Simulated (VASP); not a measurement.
# Si7Ge (P1) in VASP: settings compared

The runs below take Si7Ge through single point, with PBEsol, HSE06.

All numbers are computed with VASP 6.6.1; they aren't measurements. Logs are shortened: lines on timing, memory, paths and dates and some standing lists are left out, and cuts for length are marked.

## Step 1: The cell of the first run

The typed cell holds 64 atoms: a = 10.919 Å, b = 10.919 Å, c = 10.919 Å, α = 90.00°, β = 90.00°, γ = 90.00°.

## Step 2: Single point, PBEsol

INCAR reads:

```
ALGO = Normal
EDIFF = 1E-6
ENCUT = 550
GGA = PS
GGA_COMPAT = F
ISIF = 2
ISMEAR = -1
ISYM = -1
LASPH = T
LCHARG = T
LELF = T
LREAL = Auto
LVHAR = T
LWAVE = F
NBANDS = 206
NELM = 120
PREC = Accurate
SIGMA = 0.05
```

KPOINTS reads:

```
explicit points
1
Reciprocal
  0.25000000   0.25000000   0.25000000 1
```

POSCAR reads:

```
Si7Ge
1.0
   10.9192042647      0.0000000000      0.0000000000
    0.0000000000     10.9192042647      0.0000000000
    0.0000000000      0.0000000000     10.9192042647
Si Ge
56 8
Direct
    0.0024110000      0.0013420000      0.9977000000
    0.0006880000      0.9991090000      0.5001930000
    0.0000860000      0.5001340000      0.9996790000
    0.0012120000      0.5008190000      0.5008170000
    0.4957370000      0.9992250000      0.4998190000
    0.4994480000      0.5001990000      0.4994780000
    0.1273130000      0.1234560000      0.1231330000
    0.1248730000      0.1251510000      0.6249310000
    0.1253290000      0.6243010000      0.1253920000
    0.1250880000      0.6258810000      0.6254700000
    0.6268500000      0.1286380000      0.1273490000
    0.6261830000      0.6261370000      0.1268360000
    0.6252200000      0.6236630000      0.6247670000
    0.2493060000      0.2506150000      0.9998300000
    0.2503140000      0.2501710000      0.5007900000
    0.2485740000      0.7498810000      0.9994890000
    0.2493950000      0.7497580000      0.4999010000
    0.7506040000      0.2502100000      0.9994160000
    0.7506370000      0.7462140000      0.0001970000
    0.7516510000      0.7484720000      0.5019080000
    0.3732800000      0.3733350000      0.1266110000
    0.3748960000      0.3760420000      0.6251970000
    0.3725270000      0.8731250000      0.1265020000
    0.3732950000      0.8748190000      0.6246810000
    0.8736690000      0.3771160000      0.1235390000
    0.8780640000      0.3776920000      0.6271560000
    0.8766480000      0.8746540000      0.6252320000
    0.2495750000      0.9993080000      0.2503400000
    0.2495650000      0.0000530000      0.7494980000
    0.2501900000      0.4998780000      0.2505080000
    0.2488890000      0.4999860000      0.7495150000
    0.7503170000      0.0029280000      0.2503480000
    0.7539710000      0.9996570000      0.7503730000
    0.7500600000      0.5012160000      0.2501850000
    0.7505470000      0.4999450000      0.7501180000
    0.3740150000      0.1253240000      0.3750440000
    0.3722700000      0.1273950000      0.8740240000
    0.3745450000      0.6249830000      0.3755890000
    0.3727730000      0.6262090000      0.8732690000
    0.8762090000      0.1227690000      0.3755040000
    0.8764580000      0.1260300000      0.8752100000
    0.8760030000      0.6244480000      0.3761610000
    0.8757930000      0.6244040000      0.8750620000
    0.0008990000      0.2504900000      0.7502430000
    0.0018670000      0.7483750000      0.2518990000
    0.0001590000      0.7498420000      0.7503960000
    0.4992770000      0.2503370000      0.2508500000
    0.4976320000      0.2520700000      0.7516970000
    0.4976030000      0.7477540000      0.2486310000
    0.4974790000      0.7478400000      0.7464530000
    0.1271290000      0.3770260000      0.3774210000
    0.1251090000      0.3755020000      0.8754930000
    0.1253950000      0.8748490000      0.3756150000
    0.1253740000      0.8752420000      0.8742150000
    0.6233990000      0.3775640000      0.3730730000
    0.6267080000      0.3735560000      0.8734770000
    0.4985540000      0.0021900000      0.0021630000
    0.4999530000      0.4996420000      0.9997740000
    0.6229020000      0.1236710000      0.6267970000
    0.7515010000      0.2527000000      0.4991810000
    0.8761990000      0.8753860000      0.1246760000
    0.0011490000      0.2502520000      0.2494380000
    0.6241810000      0.8744860000      0.3749240000
    0.6260110000      0.8722050000      0.8732290000
```

Potentials or basis: VASP PAW PBE potentials, release 64 (Si, Ge_d).

The run is started by

```sh
cat potpaw_PBE.64/Si/POTCAR potpaw_PBE.64/Ge_d/POTCAR > POTCAR
mpirun -np 1 vasp_std > vasp.out
```

OUTCAR:

```text
EDIFF = 1E-6
   ENCUT = 550
   GGA = PS
   ISIF = 2
   ISMEAR = -1
   ISYM = -1
   LASPH = T
   LREAL = Auto
   NELM = 120
   PREC = Accurate

 ion  position               nearest neighbor table
   1  0.002  0.001  0.998-   7 2.35  54 2.35  41 2.35  61 2.39
   2  0.001  0.999  0.500-  40 2.35  27 2.35  53 2.35   8 2.36
   3  0.000  0.500  1.000-  43 2.35  25 2.35  52 2.36   9 2.36
   4  0.001  0.501  0.501-  26 2.35  51 2.35  42 2.35  10 2.36
   5  0.496  0.999  0.500-  24 2.34  36 2.35  63 2.38  59 2.39
   6  0.499  0.500  0.499-  55 2.35  38 2.36  22 2.36  13 2.36
[... 56 lines left out ...]
  63  0.624  0.874  0.375-   5 2.38  32 2.39  49 2.39  20 2.40
  64  0.626  0.872  0.873-  19 2.38  33 2.39  50 2.39  57 2.44

IMPORTANT INFORMATION: All symmetrisations will be switched off!
NOSYMM: (Re-)initialisation of all symmetry stuff for point group C_1.

----------------------------------------------------------------------------------------

                                     Primitive cell

  volume of cell :    1301.8860

  direct lattice vectors                    reciprocal lattice vectors
    10.919204265  0.000000000  0.000000000     0.091581765  0.000000000  0.000000000
     0.000000000 10.919204265  0.000000000     0.000000000  0.091581765  0.000000000
     0.000000000  0.000000000 10.919204265     0.000000000  0.000000000  0.091581765

  length of vectors
    10.919204265 10.919204265 10.919204265     0.091581765  0.091581765  0.091581765

  position of ions in fractional coordinates (direct lattice)
     0.002411000  0.001342000  0.997700000
     0.000688000  0.999109000  0.500193000
     0.000086000  0.500134000  0.999679000
     0.001212000  0.500819000  0.500817000
     0.495737000  0.999225000  0.499819000
     0.499448000  0.500199000  0.499478000
[... 56 lines left out ...]
     0.624181000  0.874486000  0.374924000
     0.626011000  0.872205000  0.873229000

  ion indices of the primitive-cell ions
   primitive index   ion index
                 1           1
                 2           2
                 3           3
                 4           4
                 5           5
                 6           6
[... 56 lines left out ...]
                63          63
                64          64

----------------------------------------------------------------------------------------

 KPOINTS: explicit points

Read explicit list of k-points.

 Found      1 k-points:

 Following reciprocal coordinates:
            Coordinates               Weight
  0.250000  0.250000  0.250000      1.000000
   k-points           NKPTS =      1   k-points in BZ     NKDIM =      1   number of bands    NBANDS=    206
   number of dos      NEDOS =    301   number of ions     NIONS =     64
   total plane-waves  NPLWV = 592704
   dimension x,y,z NGX =    84 NGY =   84 NGZ =   84
   dimension x,y,z NGXF=   168 NGYF=  168 NGZF=  168
   ions per type =              56   8
   NGX,Y,Z   is equivalent  to a cutoff of  12.79, 12.79, 12.79 a.u.
   NGXF,Y,Z  is equivalent  to a cutoff of  25.58, 25.58, 25.58 a.u.
 SYSTEM =  unknown system
   PREC   = accura    normal or accurate (medium, high low for compatibility)
   ISTART =      0    job   : 0-new  1-cont  2-samecut
   ICHARG =      2    charge: 1-file 2-atom 10-const
   ISPIN  =      1    spin polarized calculation?
   LNONCOLLINEAR =      F non collinear calculations
   LSORBIT =      F    spin-orbit coupling
   LASPH  =      T    aspherical Exc in radial PAW
   ENCUT  =  550.0 eV  40.42 Ry    6.36 a.u.  20.88 20.88 20.88*2*pi/ulx,y,z
   NELM   =    120;   NELMIN=  2; NELMDL= -5     # of ELM steps
   EDIFF  = 0.1E-05   stopping-criterion for ELM
   LREAL  =      T    real-space projection
   EDIFFG = 0.1E-04   stopping-criterion for IOM
   NSW    =      0    number of steps for IOM
   IBRION =     -1    ionic relax: 0-MD 1-quasi-New 2-CG
   NFREE  =      0    steps in history (QN), initial steepest desc. (CG)
   ISIF   =      2    stress and relaxation
   ISYM   =     -1    0-nonsym 1-usesym 2-fastsym
   POTIM  = 0.5000    time-step for ionic-motion
   TEBEG  =    0.0;   TEEND  =   0.0 temperature during run
   PSTRESS=    0.0 pullay stress
   NELECT =     336.0000    total number of electrons
   NUPDOWN=      -1.0000    fix difference up-down
   EMIN   =  10.00;   EMAX   =-10.00  energy-range for DOS
   EFERMI =   0.00;   METHOD = LEGACY
   ISMEAR =    -1;   SIGMA  =   0.05  broadening in eV -4-tet -1-fermi 0-gaus
   EFERMI_NEDOS =   21; number of points for ismear=-14 and -15
   IALGO  =     38    algorithm
   IMIX   =      4    mixing-type and parameters
     AMIX     =   0.40;   BMIX     =  1.00
     AMIX_MAG =   1.60;   BMIX_MAG =  1.00
  volume/ion in A,a.u.               =      20.34       137.27
  Fermi-wavevector in a.u.,A,eV,Ry     =   1.042310  1.969680 14.781509  1.086410
  Thomas-Fermi vector in A             =   2.176970
   LORBIT       =      0    0 simple, 1 ext, 2 COOP (PROOUT), +10 PAW based schemes
   GGA     = PS    functional components
   LHFCALC =     F    Hartree Fock is set to
   AEXX    =    0.0000 exact exchange contribution
   IVDW    =     0    specifies the selected vdW correction
   LEPSILON=     F    determine dielectric tensor
   LRPA    =     F    only Hartree local field effects (RPA)
 non-spin polarized calculation
  energy-cutoff  :      550.00
  volume of cell :     1301.89
 maximum number of plane-waves:     38142
 NGX is ok and might be reduce to    84

 number of electron     336.0000040 magnetization

 Free energy of the ion-electron system (eV)
  ---------------------------------------------------
  ext. energy  EPLUGINS =         0.00000000
  ---------------------------------------------------
  free energy    TOTEN  =      -360.97376803 eV

  energy without entropy =     -360.97362014  energy(sigma->0) =     -360.97369408

 E-fermi :   5.8795     XC(G=0):  -9.6365

 val. band max:        5.3655130230   @ k =   0.2500   0.2500   0.2500
 cond. band min:       6.3917749318   @ k =   0.2500   0.2500   0.2500
 fundamental gap:      1.0262619088
 Fermi energy:         5.8795072502

 k-point     1 :       0.2500    0.2500    0.2500
  band No.  band energies     occupation
      1     -18.6151      2.00000
      2     -18.6028      2.00000
      3     -18.5364      2.00000
      4     -18.5209      2.00000
      5     -18.5205      2.00000
      6     -18.5050      2.00000
[... 172 lines left out ...]
    179       7.5035      0.00000
    180       7.5204      0.00000
 [bands above 180 left out]

------------------------ aborting loop because EDIFF is reached ----------------------------------------

  FORCE on cell =-STRESS in cart. coord.  units (eV):
  Direction    XX          YY          ZZ          XY          YZ          ZX
  --------------------------------------------------------------------------------------
  -------------------------------------------------------------------------------------
  Total        0.5502495      0.5809833      0.5726494     -9.2327498     -9.1998940     -9.2161517
  in kB        0.6771693      0.7149921      0.7047359    -11.3623635    -11.3219292    -11.3419369
  external PRESSURE =       0.6989658 kB  Pullay stress =       0.0000000 kB

 VOLUME and BASIS-vectors are now :
 -----------------------------------------------------------------------------
  energy-cutoff  :      550.00
  volume of cell :     1301.89
      direct lattice vectors                 reciprocal lattice vectors
    10.919204265  0.000000000  0.000000000     0.091581765  0.000000000  0.000000000
     0.000000000 10.919204265  0.000000000     0.000000000  0.091581765  0.000000000
     0.000000000  0.000000000 10.919204265     0.000000000  0.000000000  0.091581765

 POSITION                                       TOTAL-FORCE (eV/Angst)
 -----------------------------------------------------------------------------------
      0.02633      0.01465     10.89409        -0.005319      0.000849      0.005835
      0.00751     10.90948      5.46171         0.001429     -0.016599      0.002462
      0.00094      5.46107     10.91570         0.004818      0.008312      0.005079
      0.01323      5.46854      5.46852        -0.004636      0.003441     -0.001834
      5.41305     10.91074      5.45763         0.001730      0.007853     -0.006714
      5.45357      5.46178      5.45390         0.006703      0.001802      0.010548
[... 56 lines left out ...]
      6.81556      9.54869      4.09387         0.006770     -0.004235      0.011533
      6.83554      9.52378      9.53497         0.000323     -0.010995     -0.006439
 -----------------------------------------------------------------------------------
    total drift:                                0.002883     -0.015005      0.002826

  FREE ENERGIE OF THE ION-ELECTRON SYSTEM (eV)
  ---------------------------------------------------
  free  energy   TOTEN  =      -360.9737680326 eV

  energy  without entropy=     -360.9736201356  energy(sigma->0) =     -360.97369408
```

It took 5.5 min on 1 thread of Intel Xeon 6975P-C (Granite Rapids), shared host; peak memory 1.1 GiB.

What came out:

* Free energy: -360.9738 eV
* Pressure: 0.1 GPa
* Largest force: 0.023 eV/Å
* Band gap on the k mesh: 1.03 eV

Forces on the atoms (eV/Å):
```
Si  -0.005  0.001  0.006
Si   0.001 -0.017  0.002
Si   0.005  0.008  0.005
Si  -0.005  0.003 -0.002
Si   0.002  0.008 -0.007
Si   0.007  0.002  0.011
Si  -0.004  0.003  0.008
Si   0.007  0.010  0.001
Si   0.002 -0.002 -0.006
Si   0.004 -0.003  0.000
Si   0.007  0.005 -0.015
Si   0.001 -0.013  0.008
Si   0.001  0.005 -0.003
Si  -0.008 -0.004 -0.010
Si  -0.010  0.000 -0.013
Si   0.008  0.007  0.001
Si   0.000  0.008  0.007
Si   0.006  0.004  0.006
Si   0.006  0.015 -0.001
Si  -0.007  0.005 -0.009
Si   0.006  0.006 -0.009
Si   0.001  0.008  0.009
Si  -0.007 -0.004 -0.005
Si  -0.005 -0.011 -0.005
Si  -0.010 -0.006  0.001
Si  -0.003 -0.004  0.000
Si   0.004  0.003 -0.002
Si  -0.009 -0.013  0.006
Si  -0.008 -0.003  0.001
Si  -0.011 -0.002  0.003
Si   0.006  0.003 -0.001
Si  -0.005 -0.011  0.003
Si   0.009 -0.001  0.005
Si  -0.005 -0.005 -0.014
Si  -0.006 -0.004 -0.004
Si   0.002  0.003  0.002
Si   0.006  0.002  0.002
Si  -0.001 -0.006 -0.005
Si   0.003 -0.008 -0.001
Si   0.001  0.004 -0.005
Si   0.000 -0.002 -0.003
Si   0.005 -0.002  0.003
Si   0.010 -0.006 -0.001
Si  -0.004 -0.001  0.001
Si  -0.005  0.002  0.003
Si   0.003  0.003 -0.007
Si  -0.003  0.000  0.012
Si   0.003  0.001 -0.009
Si   0.005  0.003  0.000
Si  -0.006  0.001  0.010
Si  -0.001 -0.008  0.001
Si  -0.002  0.004  0.000
Si   0.005  0.013  0.003
Si   0.002 -0.003  0.004
Si  -0.004 -0.003 -0.001
Si  -0.001 -0.002  0.001
Ge   0.003 -0.003  0.003
Ge  -0.006  0.020  0.010
Ge  -0.014 -0.005  0.004
Ge   0.012  0.007 -0.005
Ge   0.000 -0.009 -0.009
Ge   0.005  0.010  0.003
Ge   0.007 -0.004  0.012
Ge   0.000 -0.011 -0.006
```

Stress tensor (GPa, compression positive):
```
 0.07 -1.14 -1.13
-1.14  0.07 -1.13
-1.13 -1.13  0.07
```

Caveat: the PAW data sets were made with another functional, which shifts forces and pressure a little; a shifted mesh leaves out Γ, where band edges can lie. A k mesh can miss the band edges.

## Step 3: Single point, HSE06

POSCAR, as its differences from that of step 2:

```diff
@@ -2,5 +2,5 @@
 1.0
-   10.9192042647      0.0000000000      0.0000000000
-    0.0000000000     10.9192042647      0.0000000000
-    0.0000000000      0.0000000000     10.9192042647
+   10.9192040000      0.0000000000      0.0000000000
+    0.0000000000     10.9192040000      0.0000000000
+    0.0000000000      0.0000000000     10.9192040000
 Si Ge
```

INCAR.step1 reads:

```
PREC = Accurate ; ENCUT = 520
EDIFF = 1E-5 ; ISMEAR = -1
SIGMA = 0.05 ; LREAL = Auto
LASPH = T ; NELM = 100
ALGO = Normal ; ISIF = 2
LWAVE = T ; LCHARG = F
GGA = PE ; NBANDS = 206
LUSENCCL = F
```

INCAR.step2 reads:

```
PREC = Accurate ; ENCUT = 520
EDIFF = 1E-6 ; ISMEAR = -1
SIGMA = 0.05 ; LREAL = Auto
LASPH = T ; NELM = 100
ALGO = Normal ; ISIF = 2
LWAVE = F ; LCHARG = F
GGA = PE ; LHFCALC = T
HFSCREEN = 0.2079 ; PRECFOCK = Fast
ISTART = 1 ; NBANDS = 206
LUSENCCL = F
```

KPOINTS reads:

```
regular mesh
0
Gamma
  1 1 1
```

Potentials or basis: VASP PAW PBE potentials, release 64 (Si, Ge_d).

The run is started by

```sh
cat potpaw_PBE.64/Si/POTCAR potpaw_PBE.64/Ge_d/POTCAR > POTCAR
cp INCAR.step1 INCAR
mpirun -np 1 vasp_gam > vasp.out
cp INCAR.step2 INCAR
mpirun -np 1 vasp_gam > vasp.out
```

Wall time 5.3 min (1 × NVIDIA H100 80GB with 1 thread of Intel Xeon 8481C, shared host); peak memory 1.6 GiB.

The run converged. Its results:

| Property | Result |
| --- | --- |
| Free energy | -387.9056 eV |
| Pressure | 0.8 GPa |
| Largest force | 0.085 eV/Å |
| Band gap on the k mesh | 1.24 eV |

Forces in eV/Å, atoms in the order of the input:
```
Si   0.029  0.022 -0.007
Si   0.015  0.013  0.020
Si   0.027  0.035  0.036
Si   0.033  0.045  0.047
Si  -0.003  0.035  0.042
Si   0.044  0.028  0.034
Si   0.011 -0.004 -0.032
Si  -0.009 -0.019 -0.019
Si  -0.025 -0.023 -0.031
Si  -0.029 -0.042 -0.034
Si  -0.033 -0.030 -0.028
Si  -0.036 -0.063 -0.044
Si  -0.030 -0.016 -0.036
Si   0.004 -0.009  0.033
Si   0.023  0.035  0.017
Si   0.033  0.023  0.036
Si   0.032  0.048  0.038
Si   0.027  0.059  0.023
Si   0.039  0.036  0.032
Si   0.020  0.002  0.016
Si  -0.020 -0.023 -0.005
Si  -0.027 -0.032 -0.013
Si  -0.033 -0.026 -0.014
Si  -0.042 -0.042 -0.055
Si  -0.034 -0.005 -0.028
Si  -0.032 -0.030 -0.053
Si  -0.018 -0.028 -0.001
Si   0.015  0.019  0.021
Si   0.013  0.038  0.021
Si   0.030  0.033  0.039
Si   0.031  0.052  0.028
Si   0.004 -0.007  0.011
Si   0.015 -0.007 -0.004
Si   0.025  0.019  0.018
Si   0.031  0.028  0.037
Si  -0.025 -0.034 -0.026
Si  -0.007  0.002 -0.019
Si  -0.045 -0.048 -0.053
Si  -0.037 -0.023 -0.039
Si  -0.002  0.011  0.002
Si  -0.001 -0.037 -0.028
Si  -0.024 -0.024 -0.024
Si  -0.036 -0.034 -0.033
Si   0.023  0.029  0.039
Si   0.017  0.007  0.025
Si   0.027  0.033  0.015
Si   0.014  0.050  0.025
Si   0.014 -0.009 -0.011
Si   0.045  0.047  0.036
Si   0.041  0.023  0.047
Si  -0.037 -0.047 -0.038
Si  -0.027 -0.030 -0.030
Si  -0.009 -0.031 -0.016
Si  -0.032 -0.021 -0.020
Si  -0.026 -0.006 -0.019
Si  -0.009 -0.015 -0.010
Ge  -0.008  0.001  0.007
Ge   0.020  0.041  0.035
Ge  -0.032  0.000  0.030
Ge   0.030  0.007 -0.014
Ge  -0.014 -0.035 -0.006
Ge   0.015  0.019  0.027
Ge  -0.009 -0.022 -0.019
Ge   0.004 -0.020 -0.026
```

Stress tensor (GPa, compression positive):
```
 0.79 -0.06 -0.06
-0.06  0.79 -0.06
-0.06 -0.06  0.79
```

Levels at points of the mesh, in eV from the valence-band top:
| k point | band 166 | band 167 | band 168 | band 169 | band 170 | band 171 |
| --- | --- | --- | --- | --- | --- | --- |
| (0.00, 0.00, 0.00) | -0.03 | -0.02 | 0.00 | 1.24 | 1.26 | 1.30 |

Caveat: the k points lie up to 0.58 Å⁻¹ apart; the PAW data sets were made with another functional, which shifts forces and pressure a little. A k mesh can miss the band edges.
